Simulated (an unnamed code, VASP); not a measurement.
## One calculation of AlNi2, two programs

Contents of INCAR:

```
SYSTEM = AlNi2
PREC = Accurate ; ENCUT = 520
EDIFF = 1E-6 ; ISMEAR = 0
SIGMA = 0.1 ; LREAL = .False.
LASPH = .True. ; NELM = 60
ALGO = Fast ; ISIF = 2
LWAVE = .False. ; LCHARG = .False.
GGA = PS ; NBANDS = 32
```

KPOINTS

```
Automatic mesh
0
Gamma
  6 6 4
  0 0 0
```

File POSCAR:

```
AlNi2
1.0
    3.8833997290      0.0035951518      0.0418942255
   -1.9385863717      3.3884637583     -0.0471705976
    0.0517010489     -0.0373684394      4.8005580549
Al Ni
2 4
Direct
    0.2941537104      0.6632884256      0.2007235568
    0.6449110229      0.3381219655      0.7998074840
    0.3446027989      0.6667203775      0.6613333698
    0.6806524236      0.3508336496      0.3190820269
    0.0036351624      0.0115259456      0.5067817283
   -0.0113019179     -0.0137502413      0.0178130097
```

Input for the unnamed code:

```yaml
crystal:
  lattice:
    - [3.883399729, 0.0035951518, 0.0418942255]
    - [-1.9385863717, 3.3884637583, -0.0471705976]
    - [0.0517010489, -0.0373684394, 4.8005580549]
  atoms:
    - { symbol: Al, position: [0.2941537104, 0.6632884256, 0.2007235568] }
    - { symbol: Al, position: [0.6449110229, 0.3381219655, 0.799807484] }
    - { symbol: Ni, position: [0.3446027989, 0.6667203775, 0.6613333698] }
    - { symbol: Ni, position: [0.6806524236, 0.3508336496, 0.3190820269] }
    - { symbol: Ni, position: [0.0036351624, 0.0115259456, 0.5067817283] }
    - { symbol: Ni, position: [-0.0113019179, -0.0137502413, 0.0178130097] }
basis:
  ecutwfc: 420
kpoints:
  mp_grid: { grid: [6, 6, 4] }
hamiltonian:
  xc: pbesol
scf:
  occupations: { method: gaussian, width: 0.1 }
output:
  forces: true
  stress: true
  eigenvalues: true
```

Change from the starting cell: kmesh displaced: [6, 6, 4] Gamma-centred.

Alike in both runs: task single point; functional PBEsol; k mesh 6 × 6 × 4; occupations gaussian, width 0.1 eV; no spin polarisation.

```csv
,VASP,unnamed code
version,VASP 6.6.1,unnamed code
potentials or method,"VASP PAW PBE potentials, release 64 (Al, Ni), cutoff 520 eV","scalar-relativistic, plane waves, PAW"
valence electrons in the cell,46,78
```

```csv
,VASP,unnamed code,unnamed code less VASP
gap on the k mesh at the Fermi level (eV),none,none,-
pressure (GPa),16.7,16.7,0.00
"traceless stress, the component that is largest in VASP (GPa)",2.21,2.23,+0.024
rms of the force components (eV/Å),0.970,0.967,-0.0030
```

VASP's potentials were made for PBE, not for PBEsol. Atom by atom the forces differ by 0.005 eV/Å (rms over components). A gap of «none» marks a metal or a gap that the smearing closes. With one functional, cell and mesh, what is left measures potentials, basis and numerics. VASP's potentials hold 46 valence electrons a cell and the unnamed code's 78, so a difference there can come from the potentials and not from the codes.

Time and hardware:

|  | unnamed code | VASP |
| --- | --- | --- |
| wall time | 37 s | not given |
| run on | 1 thread | 1 core |
| processor | Arm Neoverse N1 | AMD EPYC 7R43 (Zen 3) |
| launch command | `dft run input.yaml --threads 1 --pin off --max-ram 2560MiB --backend cpu --events-out ev --progress --plain --runs-dir out` | `mpirun -np 1 vasp_std > vasp.out` |

Each time is that of a single run on a shared host, so it is rough. A time includes anything else that the run computed. The unnamed code was a development build.
